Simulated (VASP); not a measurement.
# FeCl (P1) in VASP: single point with PBE

Aim: the single point of FeCl with PBE.

Program: VASP 6.6.1. These are calculated values, not measurements. Logs are shortened: lines on timing, memory, paths and dates and some standing lists are left out, and cuts for length are marked.

## Step 1: The cell of the first run

The typed cell holds 8 atoms: a = 6.201 Å, b = 6.201 Å, c = 6.201 Å, α = 90.00°, β = 90.00°, γ = 90.00°.

## Step 2: Single point, PBE, collinear spin, ferrimagnetic start

File INCAR:

```
SYSTEM = FeCl
PREC     = Accurate       ! precision mode
ENCUT    = 600            ! plane-wave cutoff, eV
EDIFF    = 1E-6           ! SCF threshold, eV
ISMEAR   = -1             ! smearing method
SIGMA    = 0.1            ! smearing width, eV
LREAL    = .False.        ! projectors in reciprocal space
LASPH    = .True.         ! aspherical terms in the spheres
NELM     = 200            ! most SCF steps
ALGO     = Normal         ! electronic algorithm
ISIF     = 2              ! what is computed and relaxed
LWAVE    = .False.        ! write WAVECAR
LCHARG   = .False.        ! write CHGCAR
ISPIN    = 2              ! spin polarisation
MAGMOM   = -3.19 3.22 3.22 3.23 0.02 0.02 0.02 0.02 ! initial moments
LORBIT   = 11             ! projections on sites
LMAXMIX  = 4              ! l up to which the mixer works
GGA      = PE             ! functional
ISYM     = 0            
NBANDS   = 44             ! bands
GGA_COMPAT= .False.
```

File KPOINTS:

```
Automatic mesh
0
Gamma
  2 2 2
  0 0 0
```

File POSCAR:

```
FeCl
1.0
    6.2011521780      0.0000000000      0.0000000000
    0.0000000000      6.2011521780      0.0000000000
    0.0000000000      0.0000000000      6.2011521780
Fe Cl
4 4
Direct
    0.0025714120      0.0041736890      0.0017065420
    0.0042846340      0.5000818270      0.4960182240
    0.5036532890      0.0033333210      0.4990601780
    0.4979102390      0.4987946970      0.0034180330
    0.2514892710      0.2458137540      0.2526514780
    0.2538685160      0.7480301110      0.7507991600
    0.7518478070      0.2518987330      0.7518357890
    0.7520776290      0.7475446680      0.2525568320
```

Potentials or basis: VASP PAW PBE potentials, release 64 (Fe, Cl).

On the command line:

```sh
> cat potpaw_PBE.64/Fe/POTCAR potpaw_PBE.64/Cl/POTCAR > POTCAR
> mpirun -np 1 vasp_std > vasp.out
```

OUTCAR:

```text
SYSTEM = FeCl
   PREC = Accurate
   ENCUT = 600
   EDIFF = 1E-6
   ISMEAR = -1
   LREAL = .False.
   LASPH = .True.
   NELM = 200
   ISIF = 2
   ISPIN = 2
   LORBIT = 11
   GGA = PE
   ISYM = 0

 ion  position               nearest neighbor table
   1  0.003  0.004  0.002-   5 2.66   7 2.68   8 2.71   6 2.72
   2  0.004  0.500  0.496-   8 2.66   5 2.67   6 2.69   7 2.71
   3  0.504  0.003  0.499-   5 2.65   7 2.68   8 2.69   6 2.71
   4  0.498  0.499  0.003-   6 2.67   5 2.68   8 2.69   7 2.69
   5  0.251  0.246  0.253-   3 2.65   1 2.66   2 2.67   4 2.68
   6  0.254  0.748  0.751-   4 2.67   2 2.69   3 2.71   1 2.72
   7  0.752  0.252  0.752-   1 2.68   3 2.68   4 2.69   2 2.71
   8  0.752  0.748  0.253-   2 2.66   3 2.69   4 2.69   1 2.71

IMPORTANT INFORMATION: All symmetrisations will be switched off!
NOSYMM: (Re-)initialisation of all symmetry stuff for point group C_1.

----------------------------------------------------------------------------------------

                                     Primitive cell

  volume of cell :     238.4609

  direct lattice vectors                    reciprocal lattice vectors
     6.201152178  0.000000000  0.000000000     0.161260355  0.000000000  0.000000000
     0.000000000  6.201152178  0.000000000     0.000000000  0.161260355  0.000000000
     0.000000000  0.000000000  6.201152178     0.000000000  0.000000000  0.161260355

  length of vectors
     6.201152178  6.201152178  6.201152178     0.161260355  0.161260355  0.161260355

  position of ions in fractional coordinates (direct lattice)
     0.002571412  0.004173689  0.001706542
     0.004284634  0.500081827  0.496018224
     0.503653289  0.003333321  0.499060178
     0.497910239  0.498794697  0.003418033
     0.251489271  0.245813754  0.252651478
     0.253868516  0.748030111  0.750799160
     0.751847807  0.251898733  0.751835789
     0.752077629  0.747544668  0.252556832

  ion indices of the primitive-cell ions
   primitive index   ion index
                 1           1
                 2           2
                 3           3
                 4           4
                 5           5
                 6           6
                 7           7
                 8           8

----------------------------------------------------------------------------------------

 KPOINTS: Automatic mesh

Automatic generation of k-mesh.
 Grid dimensions read from file:
 generate k-points for:    2    2    2

 Generating k-lattice:

  Cartesian coordinates                     Fractional coordinates (reciprocal lattice)
     0.080630177  0.000000000  0.000000000     0.500000000  0.000000000  0.000000000
     0.000000000  0.080630177  0.000000000     0.000000000  0.500000000  0.000000000
     0.000000000  0.000000000  0.080630177     0.000000000  0.000000000  0.500000000

  Length of vectors
     0.080630177  0.080630177  0.080630177

  Shift w.r.t. Gamma in fractional coordinates (k-lattice)
     0.000000000  0.000000000  0.000000000

 Subroutine IBZKPT returns following result:
 ===========================================

 Found      8 irreducible k-points:

 Following reciprocal coordinates:
            Coordinates               Weight
  0.000000  0.000000  0.000000      1.000000
  0.500000  0.000000  0.000000      1.000000
  0.000000  0.500000  0.000000      1.000000
  0.000000  0.000000  0.500000      1.000000
  0.500000  0.500000  0.000000      1.000000
  0.000000  0.500000  0.500000      1.000000
  0.500000  0.000000  0.500000      1.000000
  0.500000  0.500000  0.500000      1.000000
   k-points           NKPTS =      8   k-points in BZ     NKDIM =      8   number of bands    NBANDS=     44
   number of dos      NEDOS =    301   number of ions     NIONS =      8
   total plane-waves  NPLWV = 125000
   dimension x,y,z NGX =    50 NGY =   50 NGZ =   50
   dimension x,y,z NGXF=   100 NGYF=  100 NGZF=  100
   ions per type =               4   4
   NGX,Y,Z   is equivalent  to a cutoff of  13.40, 13.40, 13.40 a.u.
   NGXF,Y,Z  is equivalent  to a cutoff of  26.81, 26.81, 26.81 a.u.
 SYSTEM =  FeCl
   PREC   = accura    normal or accurate (medium, high low for compatibility)
   ISTART =      0    job   : 0-new  1-cont  2-samecut
   ICHARG =      2    charge: 1-file 2-atom 10-const
   ISPIN  =      2    spin polarized calculation?
   LNONCOLLINEAR =      F non collinear calculations
   LSORBIT =      F    spin-orbit coupling
   LASPH  =      T    aspherical Exc in radial PAW
   ENCUT  =  600.0 eV  44.10 Ry    6.64 a.u.  12.39 12.39 12.39*2*pi/ulx,y,z
   NELM   =    200;   NELMIN=  2; NELMDL= -5     # of ELM steps
   EDIFF  = 0.1E-05   stopping-criterion for ELM
   LREAL  =      F    real-space projection
   EDIFFG = 0.1E-04   stopping-criterion for IOM
   NSW    =      0    number of steps for IOM
   IBRION =     -1    ionic relax: 0-MD 1-quasi-New 2-CG
   NFREE  =      0    steps in history (QN), initial steepest desc. (CG)
   ISIF   =      2    stress and relaxation
   ISYM   =      0    0-nonsym 1-usesym 2-fastsym
   POTIM  = 0.5000    time-step for ionic-motion
   TEBEG  =    0.0;   TEEND  =   0.0 temperature during run
   PSTRESS=    0.0 pullay stress
   NELECT =      60.0000    total number of electrons
   NUPDOWN=      -1.0000    fix difference up-down
   EMIN   =  10.00;   EMAX   =-10.00  energy-range for DOS
   EFERMI =   0.00;   METHOD = LEGACY
   ISMEAR =    -1;   SIGMA  =   0.10  broadening in eV -4-tet -1-fermi 0-gaus
   EFERMI_NEDOS =   21; number of points for ismear=-14 and -15
   IALGO  =     38    algorithm
   IMIX   =      4    mixing-type and parameters
     AMIX     =   0.40;   BMIX     =  1.00
     AMIX_MAG =   1.60;   BMIX_MAG =  1.00
  volume/ion in A,a.u.               =      29.81       201.15
  Fermi-wavevector in a.u.,A,eV,Ry     =   1.033522  1.953072 14.533291  1.068167
  Thomas-Fermi vector in A             =   2.167772
   LORBIT       =     11    0 simple, 1 ext, 2 COOP (PROOUT), +10 PAW based schemes
   GGA     = PE    functional components
   LHFCALC =     F    Hartree Fock is set to
   AEXX    =    0.0000 exact exchange contribution
   IVDW    =     0    specifies the selected vdW correction
   LEPSILON=     F    determine dielectric tensor
   LRPA    =     F    only Hartree local field effects (RPA)
 spin polarized calculation
  energy-cutoff  :      600.00
  volume of cell :      238.46
 maximum number of plane-waves:      8025
 NGX is ok and might be reduce to    50
   NGX = 25   NGY = 25   NGZ = 25

 number of electron      59.9999995 magnetization       6.5040273

 Free energy of the ion-electron system (eV)
  ---------------------------------------------------
  ext. energy  EPLUGINS =         0.00000000
  ---------------------------------------------------
  free energy    TOTEN  =       -36.59220076 eV

  energy without entropy =      -36.34226161  energy(sigma->0) =      -36.46723118

 E-fermi :   2.2977     XC(G=0):  -7.7172

 val. band max:        2.2863647798   @ k =   0.0000   0.5000   0.0000
 cond. band min:       2.5353748571   @ k =   0.0000   0.0000   0.5000
 fundamental gap:      0.2490100774
 Fermi energy:         2.2977459237

 spin component 1

 k-point     1 :       0.0000    0.0000    0.0000
  band No.  band energies     occupation
      1     -15.0441      1.00000
      2     -14.8877      1.00000
      3     -14.8288      1.00000
      4     -14.8080      1.00000
      5      -4.2292      1.00000
      6      -4.2244      1.00000
[... 34 lines left out ...]
     41       4.3461      0.00000
     42       4.3545      0.00000
[... 273 lines left out ...]
      1     -14.9754      1.00000
      2     -14.8762      1.00000
      3     -14.8678      1.00000
      4     -14.8433      1.00000
      5      -4.2667      1.00000
      6      -4.2372      1.00000
[... 34 lines left out ...]
     41       5.6123      0.00000
     42       5.6330      0.00000
 Fermi energy:         2.2977459237

 spin component 2

 k-point     1 :       0.0000    0.0000    0.0000
  band No.  band energies     occupation
      1     -15.0102      1.00000
      2     -14.8563      1.00000
      3     -14.7972      1.00000
      4     -14.7761      1.00000
      5      -4.1555      1.00000
      6      -4.0662      1.00000
[... 34 lines left out ...]
     41       4.7730      0.00000
     42       5.2141      0.00000
[... 273 lines left out ...]
      1     -14.9441      1.00000
      2     -14.8438      1.00000
      3     -14.8356      1.00000
      4     -14.8107      1.00000
      5      -4.1989      1.00000
      6      -4.1167      1.00000
[... 34 lines left out ...]
     41       5.9017      0.00000
     42       5.9372      0.00000
 [bands above 42 left out]

------------------------ aborting loop because EDIFF is reached ----------------------------------------

  FORCE on cell =-STRESS in cart. coord.  units (eV):
  Direction    XX          YY          ZZ          XY          YZ          ZX
  --------------------------------------------------------------------------------------
  -------------------------------------------------------------------------------------
  Total       -9.7023933     -9.7047210     -9.7040091      0.0746298      0.0062124     -0.1422099
  in kB      -65.1886958    -65.2043350    -65.1995518      0.5014247      0.0417401     -0.9554835
  external PRESSURE =     -65.1975275 kB  Pullay stress =       0.0000000 kB

 VOLUME and BASIS-vectors are now :
 -----------------------------------------------------------------------------
  energy-cutoff  :      600.00
  volume of cell :      238.46
      direct lattice vectors                 reciprocal lattice vectors
     6.201152178  0.000000000  0.000000000     0.161260355  0.000000000  0.000000000
     0.000000000  6.201152178  0.000000000     0.000000000  0.161260355  0.000000000
     0.000000000  0.000000000  6.201152178     0.000000000  0.000000000  0.161260355

 POSITION                                       TOTAL-FORCE (eV/Angst)
 -----------------------------------------------------------------------------------
      0.01595      0.02588      0.01058         0.000856     -0.005156      0.003227
      0.02657      3.10108      3.07588        -0.014530      0.005240      0.019132
      3.12323      0.02067      3.09475        -0.001739     -0.019621      0.012572
      3.08762      3.09310      0.02120         0.017708      0.008363     -0.022706
      1.55952      1.52433      1.56673        -0.027527      0.006263     -0.045576
      1.57428      4.63865      4.65582        -0.031485      0.026502      0.031064
      4.66232      1.56206      4.66225         0.027253     -0.058558      0.023559
      4.66375      4.63564      1.56614         0.029464      0.036967     -0.021272
 -----------------------------------------------------------------------------------
    total drift:                               -0.000477     -0.000971      0.000018

  FREE ENERGIE OF THE ION-ELECTRON SYSTEM (eV)
  ---------------------------------------------------
  free  energy   TOTEN  =       -36.5922007595 eV

  energy  without entropy=      -36.3422616086  energy(sigma->0) =      -36.46723118

 total charge

# of ion       s       p       d       tot
------------------------------------------
    1        0.185   0.113   6.336   6.634
    2        0.192   0.114   6.331   6.637
    3        0.192   0.114   6.331   6.637
    4        0.192   0.114   6.330   6.636
    5        1.598   3.453   0.000   5.051
    6        1.598   3.453   0.000   5.051
    7        1.598   3.453   0.000   5.051
    8        1.598   3.453   0.000   5.051
--------------------------------------------------
tot          7.154  14.266  25.328  46.747

 magnetization (x)

# of ion       s       p       d       tot
------------------------------------------
    1       -0.032  -0.012  -2.889  -2.933
    2        0.038   0.015   2.914   2.968
    3        0.039   0.015   2.915   2.968
    4        0.039   0.015   2.915   2.969
    5        0.006   0.013   0.000   0.019
    6        0.006   0.015   0.000   0.021
    7        0.006   0.015   0.000   0.021
    8        0.006   0.014   0.000   0.020
--------------------------------------------------
tot          0.107   0.091   5.856   6.054
```

Run time: 12 min. Hardware: 1 thread of AMD EPYC 7R43 (Zen 3), shared host; peak memory 0.44 GiB.

What came out:

```
Free energy                                           : -36.5922 eV
Pressure                                              : -6.5 GPa
Largest force                                         : 0.069 eV/Å
Net moment                                            : 6.50 μB per cell
Site moments                                          : Fe -2.93, +2.97 (each value once); Cl +0.02 μB
Valence electrons inside the program's atomic spheres : Fe 6.63, 6.64 (each value once); Cl 5.05
```

Forces in eV/Å, atoms in the order of the input:
```
Fe   0.001 -0.005  0.003
Fe  -0.015  0.005  0.019
Fe  -0.002 -0.020  0.013
Fe   0.018  0.008 -0.023
Cl  -0.028  0.006 -0.046
Cl  -0.031  0.027  0.031
Cl   0.027 -0.059  0.024
Cl   0.029  0.037 -0.021
```

Levels at points of the mesh, in eV from the Fermi level:
Spin up:
```tsv
k point	band 31	band 32	band 33	band 34	band 35	band 36
(0.00, 0.00, 0.00)	-1.83	-1.60	-0.35	-0.34	0.76	0.77
(0.50, 0.00, 0.00)	-1.76	-0.37	-0.25	-0.01	0.24	0.83
(0.00, 0.50, 0.00)	-1.76	-0.37	-0.25	-0.01	0.24	0.82
(0.00, 0.00, 0.50)	-1.76	-0.37	-0.25	-0.01	0.24	0.82
(0.50, 0.50, 0.00)	-1.74	-0.30	-0.24	0.60	0.90	0.91
(0.00, 0.50, 0.50)	-1.74	-0.30	-0.24	0.60	0.91	0.91
(0.50, 0.00, 0.50)	-1.75	-0.30	-0.24	0.60	0.90	0.92
(0.50, 0.50, 0.50)	-1.82	-0.30	-0.29	0.56	0.58	0.60
```
Spin down:
```csv
k point,band 24,band 25,band 26,band 27,band 28,band 29,band 30,band 31
"(0.00, 0.00, 0.00)",-0.36,-0.35,-0.23,-0.23,-0.14,0.36,0.37,0.39
"(0.50, 0.00, 0.00)",-0.26,-0.24,-0.22,-0.19,0.28,0.42,0.42,0.56
"(0.00, 0.50, 0.00)",-0.26,-0.24,-0.22,-0.19,0.28,0.41,0.42,0.57
"(0.00, 0.00, 0.50)",-0.26,-0.24,-0.22,-0.19,0.28,0.41,0.42,0.56
"(0.50, 0.50, 0.00)",-0.26,-0.25,-0.25,-0.24,0.55,0.63,0.68,0.82
"(0.00, 0.50, 0.50)",-0.26,-0.26,-0.25,-0.24,0.54,0.64,0.66,0.82
"(0.50, 0.00, 0.50)",-0.26,-0.26,-0.25,-0.24,0.54,0.65,0.66,0.82
"(0.50, 0.50, 0.50)",-0.26,-0.26,-0.25,-0.24,0.55,0.70,0.79,0.80
```

Caveat: the k points lie up to 0.51 Å⁻¹ apart; semilocal functionals often make such compounds metallic where correlation or magnetic order opens a gap, which also shifts bond lengths. With open d or f shells a metallic result of PBE can be an artefact of self-interaction; +U or a hybrid may open a gap.
